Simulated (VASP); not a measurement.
# Cd5HgO6 (Cmmm) in VASP: single point with PBE

Aim: the single point of Cd5HgO6 with PBE.

Everything below comes from runs of VASP 6.6.1. Logs are shortened: lines on timing, memory, paths and dates and some standing lists are left out, and cuts for length are marked.

## Step 1: The cell of the first run

The structure is orthorhombic, space group Cmmm (No. 65). Conventional cell: a = 4.780 Å, b = 14.497 Å, c = 4.776 Å, α = 90.00°, β = 90.00°, γ = 90.00°. Within 3.2 Å of Cd (site symmetry m2m) lie 6 O at 2.39 to 2.44 Å. Within 3.2 Å of Cd (site symmetry mmm) lie 6 O at 2.39 Å. Cd (site symmetry m2m) has 6 O at 2.35 to 2.41 Å within 3.1 Å. Hg (site symmetry mmm) has 6 O at 2.39 to 2.49 Å within 3.2 Å. Within 3.1 Å of O (site symmetry m2m) lie 5 Cd at 2.35 to 2.39 Å and 1 Hg at 2.49 Å. Within 3.2 Å of O (site symmetry mmm) lie 4 Cd at 2.39 to 2.41 Å and 2 Hg at 2.39 Å. Within 3.2 Å of O (site symmetry m2m) lie 6 Cd at 2.39 to 2.42 Å. O (site symmetry mmm) has 2 Hg at 2.39 Å and 4 Cd at 2.39 to 2.44 Å within 3.2 Å.

## Step 2: Single point, PBE

INCAR

```
  PREC = Accurate
  ENCUT = 700
  EDIFF = 1E-6
  ISMEAR = 0
  SIGMA = 0.1
  LREAL = F
  LASPH = T
  NELM = 120
  ALGO = Normal
  ISIF = 2
  LWAVE = F
  LCHARG = F
  GGA = PE
  NBANDS = 90
  GGA_COMPAT = F
```

KPOINTS

```
regular mesh
0
Gamma
  4 4 4
```

POSCAR

```
Cd5HgO6
1.0
    2.3897748000     -7.2482704000      0.0000000000
    2.3897748000      7.2482704000      0.0000000000
    0.0000000000      0.0000000000      4.7756556000
Cd Hg O
5 1 6
Direct
    0.8319690000      0.1680310000      0.0000000000
    0.1680310000      0.8319690000      0.0000000000
    0.5000000000      0.5000000000      0.0000000000
    0.3337440000      0.6662560000      0.5000000000
    0.6662560000      0.3337440000      0.5000000000
    0.0000000000      0.0000000000      0.5000000000
    0.1716930000      0.8283070000      0.5000000000
    0.5000000000      0.5000000000      0.5000000000
    0.8283070000      0.1716930000      0.5000000000
    0.6647310000      0.3352690000      0.0000000000
    0.0000000000      0.0000000000      0.0000000000
    0.3352690000      0.6647310000      0.0000000000
```

Potentials or basis: VASP PAW PBE potentials, release 64 (Cd_sv_GW, Hg_sv_GW, O).

Run with:

```bash
$ cat potpaw_PBE.64/Cd_sv_GW/POTCAR potpaw_PBE.64/Hg_sv_GW/POTCAR potpaw_PBE.64/O/POTCAR > POTCAR
$ mpirun -np 1 vasp_std > vasp.out
```

OUTCAR:

```text
PREC = Accurate
   ENCUT = 700
   EDIFF = 1E-6
   ISMEAR = 0
   LREAL = F
   LASPH = T
   NELM = 120
   ISIF = 2
   GGA = PE

 ion  position               nearest neighbor table
   1  0.832  0.168  0.000-
   2  0.168  0.832  0.000-
   3  0.500  0.500  0.000-
   4  0.334  0.666  0.500-
   5  0.666  0.334  0.500-
   6  0.000  0.000  0.500-  11 2.39  11 2.39   8 2.39   8 2.39   9 2.49   7 2.49
   7  0.172  0.828  0.500-   6 2.49
   8  0.500  0.500  0.500-   6 2.39   6 2.39
   9  0.828  0.172  0.500-   6 2.49
  10  0.665  0.335  0.000-
  11  0.000  0.000  0.000-   6 2.39   6 2.39
  12  0.335  0.665  0.000-

  LATTYP: Found a base centered orthorhombic cell.
 ALAT       =     4.7795496000
 B/A-ratio  =     3.0330349119
 C/A-ratio  =     0.9991852789

  Lattice vectors:

 A1 = (   2.3897748000,  -7.2482704000,   0.0000000000)
 A2 = (   2.3897748000,   7.2482704000,   0.0000000000)
 A3 = (   0.0000000000,   0.0000000000,   4.7756556000)

Analysis of symmetry for initial positions (statically):
=====================================================================
 Subroutine PRICEL returns:
 Original cell was already a primitive cell.

 Routine SETGRP: Setting up the symmetry group for a
 base centered orthorhombic supercell.

 Subroutine GETGRP returns: Found  8 space group operations
 (whereof  8 operations were pure point group operations)
 out of a pool of  8 trial point group operations.

The static configuration has the point symmetry D_2h.

Analysis of symmetry for dynamics (positions and initial velocities):
=====================================================================
 Subroutine PRICEL returns:
 Original cell was already a primitive cell.

 Routine SETGRP: Setting up the symmetry group for a
 base centered orthorhombic supercell.

 Subroutine GETGRP returns: Found  8 space group operations
 (whereof  8 operations were pure point group operations)
 out of a pool of  8 trial point group operations.

The dynamic configuration has the point symmetry D_2h.

 Subroutine INISYM returns: Found  8 space group operations
[... 117 lines left out ...]
   IBRION =     -1    ionic relax: 0-MD 1-quasi-New 2-CG
   NFREE  =      0    steps in history (QN), initial steepest desc. (CG)
   ISIF   =      2    stress and relaxation
   ISYM   =      2    0-nonsym 1-usesym 2-fastsym
   POTIM  = 0.5000    time-step for ionic-motion
   TEBEG  =    0.0;   TEEND  =   0.0 temperature during run
   PSTRESS=    0.0 pullay stress
   NELECT =     156.0000    total number of electrons
   NUPDOWN=      -1.0000    fix difference up-down
   EMIN   =  10.00;   EMAX   =-10.00  energy-range for DOS
   EFERMI =   0.00;   METHOD = LEGACY
   ISMEAR =     0;   SIGMA  =   0.10  broadening in eV -4-tet -1-fermi 0-gaus
   EFERMI_NEDOS =   21; number of points for ismear=-14 and -15
   IALGO  =     38    algorithm
   IMIX   =      4    mixing-type and parameters
     AMIX     =   0.40;   BMIX     =  1.00
     AMIX_MAG =   1.60;   BMIX_MAG =  1.00
  volume/ion in A,a.u.               =      13.79        93.04
  Fermi-wavevector in a.u.,A,eV,Ry     =   1.605332  3.033638 35.063457  2.577091
  Thomas-Fermi vector in A             =   2.701695
   LORBIT       =      0    0 simple, 1 ext, 2 COOP (PROOUT), +10 PAW based schemes
   GGA     = PE    functional components
   LHFCALC =     F    Hartree Fock is set to
   AEXX    =    0.0000 exact exchange contribution
   IVDW    =     0    specifies the selected vdW correction
   LEPSILON=     F    determine dielectric tensor
   LRPA    =     F    only Hartree local field effects (RPA)
 non-spin polarized calculation
 Gauss-broadening in eV      SIGMA  =   0.10
  energy-cutoff  :      700.00
  volume of cell :      165.45
 maximum number of plane-waves:      6994
 NGX is ok and might be reduce to    70
   NGX = 33   NGY = 33   NGZ = 21

 number of electron     155.9999984 magnetization

 Free energy of the ion-electron system (eV)
  ---------------------------------------------------
  ext. energy  EPLUGINS =         0.00000000
  ---------------------------------------------------
  free energy    TOTEN  =       -44.59851138 eV

  energy without entropy =      -44.59569833  energy(sigma->0) =      -44.59710486

 E-fermi :   4.9636     XC(G=0): -11.6487

 val. band max:        4.7148566543   @ k =  -0.2500   0.2500   0.0000
 cond. band min:       5.0112088886   @ k =   0.2500   0.2500   0.5000
 fundamental gap:      0.2963522343
 Fermi energy:         4.9636321111

 k-point     1 :       0.0000    0.0000    0.0000
  band No.  band energies     occupation
      1    -108.6545      2.00000
      2     -96.0471      2.00000
      3     -96.0468      2.00000
      4     -96.0357      2.00000
      5     -95.9496      2.00000
      6     -95.9493      2.00000
[... 1942 lines left out ...]
     89      13.4095      0.00000
     90      13.6878      0.00000

------------------------ aborting loop because EDIFF is reached ----------------------------------------

  FORCE on cell =-STRESS in cart. coord.  units (eV):
  Direction    XX          YY          ZZ          XY          YZ          ZX
  --------------------------------------------------------------------------------------
  -------------------------------------------------------------------------------------
  Total       -0.3263773     -0.1075243     -0.3167729      0.0000000      0.0000000      0.0000000
  in kB       -3.1606481     -1.0412684     -3.0676389      0.0000000      0.0000000      0.0000000
  external PRESSURE =      -2.4231852 kB  Pullay stress =       0.0000000 kB

 VOLUME and BASIS-vectors are now :
 -----------------------------------------------------------------------------
  energy-cutoff  :      700.00
  volume of cell :      165.45
      direct lattice vectors                 reciprocal lattice vectors
     2.389774800 -7.248270400  0.000000000     0.209224735 -0.068981974  0.000000000
     2.389774800  7.248270400  0.000000000     0.209224735  0.068981974  0.000000000
     0.000000000  0.000000000  4.775655600     0.000000000  0.000000000  0.209395334

 POSITION                                       TOTAL-FORCE (eV/Angst)
 -----------------------------------------------------------------------------------
      2.38977     -4.81240      0.00000         0.000000      0.005327      0.000000
      2.38977      4.81240      0.00000         0.000000     -0.005327      0.000000
      2.38977      0.00000      0.00000         0.000000      0.000000      0.000000
      2.38977      2.41014      2.38783         0.000000      0.007712      0.000000
      2.38977     -2.41014      2.38783         0.000000     -0.007712      0.000000
      0.00000      0.00000      2.38783         0.000000      0.000000      0.000000
      2.38977      4.75932      2.38783         0.000000     -0.009606      0.000000
      2.38977      0.00000      2.38783        -0.000000      0.000000      0.000000
      2.38977     -4.75932      2.38783         0.000000      0.009606     -0.000000
      2.38977     -2.38803      0.00000         0.000000      0.001930      0.000000
      0.00000      0.00000      0.00000         0.000000      0.000000      0.000000
      2.38977      2.38803      0.00000         0.000000     -0.001930      0.000000
 -----------------------------------------------------------------------------------
    total drift:                                0.000000     -0.000000     -0.000000

  FREE ENERGIE OF THE ION-ELECTRON SYSTEM (eV)
  ---------------------------------------------------
  free  energy   TOTEN  =       -44.5985113782 eV

  energy  without entropy=      -44.5956983326  energy(sigma->0) =      -44.59710486
```

OSZICAR:

```text
N       E                     dE             d eps       ncg     rms          rms(c)
DAV:   1     0.498963801185E+04    0.49896E+04   -0.99766E+04  3844   0.300E+03
DAV:   2     0.686600141231E+03   -0.43030E+04   -0.42118E+04  3780   0.111E+03
DAV:   3     0.237650635836E+02   -0.66284E+03   -0.62989E+03  5702   0.540E+02
DAV:   4    -0.522720181644E+02   -0.76037E+02   -0.73991E+02  6256   0.212E+02
DAV:   5    -0.552485425971E+02   -0.29765E+01   -0.29480E+01  6144   0.444E+01    0.356E+01
DAV:   6    -0.448830878072E+02    0.10365E+02   -0.45018E+01  7016   0.659E+01    0.388E+01
DAV:   7    -0.448127435594E+02    0.70344E-01   -0.51208E+00  5280   0.149E+01    0.277E+01
DAV:   8    -0.448695755799E+02   -0.56832E-01   -0.36735E+00  5672   0.143E+01    0.417E+00
DAV:   9    -0.445974738532E+02    0.27210E+00   -0.78373E-01  6272   0.784E+00    0.206E+00
DAV:  10    -0.446000484714E+02   -0.25746E-02   -0.81479E-02  5488   0.157E+00    0.647E-01
DAV:  11    -0.445985657293E+02    0.14827E-02   -0.90765E-03  6096   0.665E-01    0.233E-01
DAV:  12    -0.445985340900E+02    0.31639E-04   -0.75605E-04  6144   0.174E-01    0.111E-01
DAV:  13    -0.445985129410E+02    0.21149E-04   -0.12726E-04  5800   0.569E-02    0.750E-02
DAV:  14    -0.445985122179E+02    0.72313E-06   -0.43457E-05  4632   0.294E-02    0.452E-02
DAV:  15    -0.445985113782E+02    0.83971E-06   -0.46554E-06  3640   0.175E-02
   1 F= -.44598511E+02 E0= -.44597105E+02  d E =-.281305E-02
```

Wall time 19 min (1 thread of Intel Xeon Platinum 8375C at 2.90GHz (Ice Lake), shared host); peak memory 0.73 GiB.

What came out:

| Quantity | Value |
| --- | --- |
| Free energy | -44.5985 eV |
| Pressure | -0.2 GPa |
| Largest force | 0.010 eV/Å |
| Band gap on the k mesh | zero (bands 78 and 79 overlap by 1.41 eV) |

Forces on the atoms (eV/Å):
```
Cd   0.000  0.005  0.000
Cd   0.000 -0.005  0.000
Cd   0.000  0.000  0.000
Cd   0.000  0.008  0.000
Cd   0.000 -0.008  0.000
Hg   0.000  0.000  0.000
O    0.000 -0.010  0.000
O    0.000  0.000  0.000
O    0.000  0.010  0.000
O    0.000  0.002  0.000
O    0.000  0.000  0.000
O    0.000 -0.002  0.000
```

Levels at points of the mesh, in eV from the Fermi level:
```tsv
k point	band 74	band 75	band 76	band 77	band 78	band 79	band 80	band 81	band 82	band 83
(0.00, 0.00, 0.00)	-2.22	-2.21	-1.77	-1.76	-1.74	-1.36	2.08	3.37	3.39	4.13
(0.50, 0.00, 0.00)	-1.80	-1.51	-1.48	-0.74	-0.43	2.60	2.94	4.04	4.32	4.93
(0.50, 0.50, 0.00)	-2.30	-1.99	-1.98	-1.78	-1.77	0.88	1.42	2.46	3.07	4.15
(0.00, 0.00, 0.50)	-1.95	-1.16	-1.09	-1.00	-0.74	2.49	2.78	4.59	5.15	5.29
(0.50, 0.00, 0.50)	-0.58	-0.54	-0.53	-0.37	0.05	3.79	3.80	3.85	4.27	4.28
(0.50, 0.50, 0.50)	-2.08	-0.96	-0.88	-0.87	-0.52	2.82	3.40	3.53	3.59	4.78
```

Caveat: spin-orbit coupling is left out, which moves the levels of the heavy elements.

The gap in the log of VASP goes by the Fermi energy; the results here count the filled bands.